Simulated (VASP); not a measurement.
A run of VASP 6.6.1 is set up as follows.

Contents of INCAR:

```
SYSTEM = CuH2
  PREC = Accurate
  ENCUT = 520
  EDIFF = 1E-6
  ISMEAR = 0
  SIGMA = 0.1
  LREAL = .FALSE.
  LASPH = .TRUE.
  NELM = 60
  ALGO = Normal
  ISIF = 2
  LWAVE = .FALSE.
  LCHARG = .TRUE.
  GGA = PE
  LELF = .TRUE.
  LVHAR = .TRUE.
  NBANDS = 14
```

The input KPOINTS:

```
Automatic mesh
0
G
  14 14 16
  0 0 0
```

POSCAR

```
CuH2
1.0
    3.1873472415      0.0000000000      0.0000000000
    0.0000000000      3.1873472415      0.0000000000
    0.0000000000      0.0000000000      2.7968092048
Cu H
1 2
Direct
    0.0000000000      0.0000000000      0.5000000000
    0.5000000000      0.0000000000      0.5000000000
    0.0000000000      0.5000000000      0.5000000000
```

Potentials or basis: VASP PAW PBE potentials, release 64 (Cu, H).

Command:

```console
$ cat potpaw_PBE.64/Cu/POTCAR potpaw_PBE.64/H/POTCAR > POTCAR
$ mpirun -np 1 vasp_std > vasp.out
```

Question: Estimate the pressure.

Answer: -0.1 GPa.

Question: What does it give for the band gap on the k mesh?

Answer: Zero (an odd number of electrons rules out a gap without spin polarisation).

Stress tensor (GPa, compression positive):
```
 0.00  0.00  0.00
 0.00  0.00  0.00
 0.00  0.00 -0.24
```

Caveat: an odd number of electrons without spin polarisation forces a metal; a magnetic or distorted state may lie lower.

Cost: the PBE single point behind this (3 atoms in its input) took 27 s of wall time on one MPI rank of Intel Xeon 6975P-C (Granite Rapids). The host was shared with other jobs.
